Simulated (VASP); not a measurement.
# LiNbO3 (R-3c) in VASP: further runs, part 2 of 2

VASP 6.6.1. The steps go on from the part before.

## 4. Single point, r2SCAN (11.26 Å³/atom)

This run uses another cell than the first one, of 11.26 Å³/atom.

POSCAR

```
LiNbO3
1.0
    2.6474684083      1.5285165982      4.6374779227
   -2.6474684083      1.5285165982      4.6374779227
    0.0000000000     -3.0570331964      4.6374779228
Li Nb O
2 2 6
Direct
    0.2500000000      0.2500000000      0.2500000000
    0.7500000000      0.7500000000      0.7500000000
    0.0000000000      0.0000000000      0.0000000000
    0.5000000000      0.5000000000      0.5000000000
    0.1397328024      0.3602671976      0.7500000000
    0.7500000000      0.1397328024      0.3602671976
    0.3602671976      0.7500000000      0.1397328024
    0.2500000000      0.8602671976      0.6397328024
    0.8602671976      0.6397328024      0.2500000000
    0.6397328024      0.2500000000      0.8602671976
```

INCAR.step1

```
SYSTEM = LiNbO3
ALGO = Normal
EDIFF = 1E-4
ENCUT = 520
GGA = PE
ISMEAR = 0
LASPH = .TRUE.
LCHARG = .FALSE.
LREAL = .FALSE.
LWAVE = .TRUE.
NBANDS = 45
NELM = 80
PREC = Accurate
SIGMA = 0.02
```

INCAR.step2

```
SYSTEM = LiNbO3
ALGO = Normal
EDIFF = 1E-6
ENCUT = 520
ISIF = 2
ISMEAR = 0
ISTART = 1
LASPH = .TRUE.
LCHARG = .TRUE.
LELF = .TRUE.
LMIXTAU = .TRUE.
LREAL = .FALSE.
LVHAR = .TRUE.
LWAVE = .FALSE.
METAGGA = R2SCAN
NBANDS = 45
NELM = 80
PREC = Accurate
SIGMA = 0.02
```

KPOINTS

```
k-points
0
G
  6 6 6
  0 0 0
```

Potentials or basis: VASP PAW PBE potentials, release 64 (Li_sv, Nb_sv, O).

Run with:

```sh
> cat potpaw_PBE.64/Li_sv/POTCAR potpaw_PBE.64/Nb_sv/POTCAR potpaw_PBE.64/O/POTCAR > POTCAR
> cp INCAR.step1 INCAR
> mpirun -np 1 vasp_std > vasp.out
> cp INCAR.step2 INCAR
> mpirun -np 1 vasp_std > vasp.out
```

OUTCAR:

```text
SYSTEM = LiNbO3
   EDIFF = 1E-6
   ENCUT = 520
   ISIF = 2
   ISMEAR = 0
   ISTART = 1
   LASPH = .TRUE.
   LREAL = .FALSE.
   METAGGA = R2SCAN
   NELM = 80
   PREC = Accurate

 ion  position               nearest neighbor table
   1  0.250  0.250  0.250-   8 2.06  10 2.06   9 2.06
   2  0.750  0.750  0.750-   6 2.06   7 2.06   5 2.06
   3  0.000  0.000  0.000-   5 2.01   9 2.01   7 2.01  10 2.01   6 2.01   8 2.01
   4  0.500  0.500  0.500-   5 2.01   9 2.01   8 2.01   6 2.01   7 2.01  10 2.01
   5  0.140  0.360  0.750-   3 2.01   4 2.01   2 2.06
   6  0.750  0.140  0.360-   4 2.01   3 2.01   2 2.06
   7  0.360  0.750  0.140-   3 2.01   4 2.01   2 2.06
   8  0.250  0.860  0.640-   4 2.01   3 2.01   1 2.06
   9  0.860  0.640  0.250-   3 2.01   4 2.01   1 2.06
  10  0.640  0.250  0.860-   3 2.01   4 2.01   1 2.06

  LATTYP: Found a trigonal (rhomboedric) cell.
 ALAT       =     5.5544264733
 COS(alpha) =     0.5456263643

  Lattice vectors:

 A1 = (   2.6474684083,   1.5285165982,   4.6374779227)
 A2 = (  -2.6474684083,   1.5285165982,   4.6374779227)
 A3 = (   0.0000000000,  -3.0570331964,   4.6374779228)

Analysis of symmetry for initial positions (statically):
=====================================================================
 Subroutine PRICEL returns:
 Original cell was already a primitive cell.

 Routine SETGRP: Setting up the symmetry group for a
 trigonal (rhombohedral) supercell.

 Subroutine GETGRP returns: Found 12 space group operations
 (whereof  6 operations were pure point group operations)
 out of a pool of 12 trial point group operations.

The static configuration has the point symmetry S_6 .
 The point group associated with its full space group is D_3d.

Analysis of symmetry for dynamics (positions and initial velocities):
=====================================================================
 Subroutine PRICEL returns:
[... 148 lines left out ...]
  Fermi-wavevector in a.u.,A,eV,Ry     =   1.383778  2.614961 26.053005  1.914842
  Thomas-Fermi vector in A             =   2.508344
   LORBIT       =      0    0 simple, 1 ext, 2 COOP (PROOUT), +10 PAW based schemes
   METAGGA = R2SCAN    functional components
   LHFCALC =     F    Hartree Fock is set to
   AEXX    =    0.0000 exact exchange contribution
   IVDW    =     0    specifies the selected vdW correction
   LEPSILON=     F    determine dielectric tensor
   LRPA    =     F    only Hartree local field effects (RPA)
 non-spin polarized calculation
 Gauss-broadening in eV      SIGMA  =   0.02
  energy-cutoff  :      520.00
  volume of cell :      112.60
 maximum number of plane-waves:      3062
 NGX is ok and might be reduce to    42

 number of electron      67.9999985 magnetization

 Free energy of the ion-electron system (eV)
  ---------------------------------------------------
  ext. energy  EPLUGINS =         0.00000000
  ---------------------------------------------------
  free energy    TOTEN  =      -118.14031582 eV

  energy without entropy =     -118.14031582  energy(sigma->0) =     -118.14031582

 E-fermi :   3.0373     XC(G=0): -11.1510

 val. band max:        2.9143053910   @ k =  -0.1667   0.1667   0.0000
 cond. band min:       5.6770371396   @ k =   0.5000   0.5000   0.0000
 fundamental gap:      2.7627317486
 Fermi energy:         3.0373361981

 k-point     1 :       0.0000    0.0000    0.0000
  band No.  band energies     occupation
      1     -53.4629      2.00000
      2     -53.4496      2.00000
      3     -41.6193      2.00000
      4     -41.6180      2.00000
      5     -28.9093      2.00000
      6     -28.9093      2.00000
[... 1141 lines left out ...]
     44      13.0957      0.00000
     45      13.3808      0.00000

 [... further k-points ...]
[... 5 lines left out ...]
  --------------------------------------------------------------------------------------
  -------------------------------------------------------------------------------------
  Total       -5.8460374     -5.8460374     -5.8098365     -0.0000000      0.0000000     -0.0000000
  in kB      -83.1836788    -83.1836788    -82.6685738     -0.0000000      0.0000000     -0.0000000
  external PRESSURE =     -83.0119772 kB  Pullay stress =       0.0000000 kB

 VOLUME and BASIS-vectors are now :
 -----------------------------------------------------------------------------
  energy-cutoff  :      520.00
  volume of cell :      112.60
      direct lattice vectors                 reciprocal lattice vectors
     2.647468408  1.528516598  4.637477923     0.188859666  0.109038179  0.071878150
    -2.647468408  1.528516598  4.637477923    -0.188859666  0.109038179  0.071878150
     0.000000000 -3.057033196  4.637477923     0.000000000 -0.218076358  0.071878150

 POSITION                                       TOTAL-FORCE (eV/Angst)
 -----------------------------------------------------------------------------------
      0.00000      0.00000      3.47811         0.000000      0.000000     -0.000000
      0.00000      0.00000     10.43433         0.000000      0.000000     -0.000000
      0.00000      0.00000      0.00000         0.000000      0.000000     -0.000000
      0.00000      0.00000      6.95622         0.000000     -0.000000     -0.000000
     -0.58386     -1.52852      5.79685        -0.009047     -0.000000      0.000000
      1.61566      0.25862      5.79685         0.004524     -0.007835      0.000000
     -1.03181      1.26989      5.79685         0.004524      0.007835     -0.000000
     -1.61566     -0.25862      8.11559        -0.004524      0.007835     -0.000000
      0.58386      1.52852      8.11559         0.009047     -0.000000      0.000000
      1.03181     -1.26989      8.11559        -0.004524     -0.007835      0.000000
 -----------------------------------------------------------------------------------
    total drift:                                0.000000     -0.000000     -0.000000

  FREE ENERGIE OF THE ION-ELECTRON SYSTEM (eV)
  ---------------------------------------------------
  free  energy   TOTEN  =      -118.1403158166 eV

  energy  without entropy=     -118.1403158166  energy(sigma->0) =     -118.14031582
```

OUTCAR.step1:

```text
SYSTEM = LiNbO3
   EDIFF = 1E-4
   ENCUT = 520
   GGA = PE
   ISMEAR = 0
[... 1408 lines left out ...]
     -1.03181      1.26989      5.79685         0.035370      0.061263     -0.000000
     -1.61566     -0.25862      8.11559        -0.035370      0.061263     -0.000000
      0.58386      1.52852      8.11559         0.070740     -0.000000     -0.000000
      1.03181     -1.26989      8.11559        -0.035370     -0.061263      0.000000
 -----------------------------------------------------------------------------------
    total drift:                                0.000000     -0.000000     -0.000000

  FREE ENERGIE OF THE ION-ELECTRON SYSTEM (eV)
  ---------------------------------------------------
  free  energy   TOTEN  =       -79.6847849417 eV

  energy  without entropy=      -79.6847849417  energy(sigma->0) =      -79.68478494
```

OSZICAR.step1:

```text
N       E                     dE             d eps       ncg     rms          rms(c)
DAV:   1     0.715855631525E+03    0.71586E+03   -0.36429E+04  2880   0.158E+03
DAV:   2    -0.321796149272E+02   -0.74804E+03   -0.72193E+03  3770   0.536E+02
DAV:   3    -0.926654145718E+02   -0.60486E+02   -0.59954E+02  4248   0.142E+02
DAV:   4    -0.979115631988E+02   -0.52461E+01   -0.52287E+01  5224   0.388E+01
DAV:   5    -0.981888485884E+02   -0.27729E+00   -0.27715E+00  4353   0.600E+00    0.266E+01
DAV:   6    -0.797644539827E+02    0.18424E+02   -0.85572E+01  4136   0.520E+01    0.937E+00
DAV:   7    -0.796845436303E+02    0.79910E-01   -0.83098E+00  4729   0.153E+01    0.515E+00
DAV:   8    -0.796792311583E+02    0.53125E-02   -0.86698E-01  4688   0.622E+00    0.185E+00
DAV:   9    -0.796798086936E+02   -0.57754E-03   -0.13097E-01  4051   0.262E+00    0.981E-01
DAV:  10    -0.796854079945E+02   -0.55993E-02   -0.41812E-02  4016   0.149E+00    0.237E-01
DAV:  11    -0.796847191127E+02    0.68888E-03   -0.51328E-03  4154   0.533E-01    0.600E-02
DAV:  12    -0.796847849417E+02   -0.65829E-04   -0.42356E-04  3416   0.159E-01
   1 F= -.79684785E+02 E0= -.79684785E+02  d E =-.132530E-55
```

It took 13 min on 1 thread of AMD EPYC 9R14 (Zen 4), shared host; peak memory 0.33 GiB.

What came out:

- Free energy: -118.1403 eV
- Largest force: 0.009 eV/Å
- Band gap on the k mesh: 2.76 eV (least direct gap 2.91 eV)

Forces on the atoms (eV/Å):
```
Li   0.000  0.000  0.000
Li   0.000  0.000  0.000
Nb   0.000  0.000  0.000
Nb   0.000  0.000  0.000
O   -0.009  0.000  0.000
O    0.005 -0.008  0.000
O    0.005  0.008  0.000
O   -0.005  0.008  0.000
O    0.009  0.000  0.000
O   -0.005 -0.008  0.000
```

Caveat: the cutoff is under 1.25 times the usual one of these potentials, so pressure, stress and relaxed cells hold a basis-set (Pulay) error; the PAW data sets were made with another functional, which shifts forces and pressure a little.

## 5. The runs side by side

```tsv
task	cell	cutoff (eV)	gap on the mesh (eV)
relaxation of cell and atoms	relaxed from a = 5.389 Å, angles 56.9°, 10 atoms, atomic positions A	600	2.97
single point	a = 5.508 Å, angles 56.8°, 10 atoms, atomic positions B	520	2.86
single point	a = 5.554 Å, angles 56.9°, 10 atoms, atomic positions C	520	2.76
```

Alike in all rows: level r2SCAN; potentials or basis VASP PAW PBE potentials, release 64 (Li_sv, Nb_sv, O); no spin polarisation; k mesh 6 × 6 × 6; smearing gaussian 0.02 eV.

Caveats: the cutoff is under 1.25 times the usual one of these potentials, so pressure, stress and relaxed cells hold a basis-set (Pulay) error; the PAW data sets were made with another functional, which shifts forces and pressure a little.

Absolute energies hang on the potentials; compare differences alone.
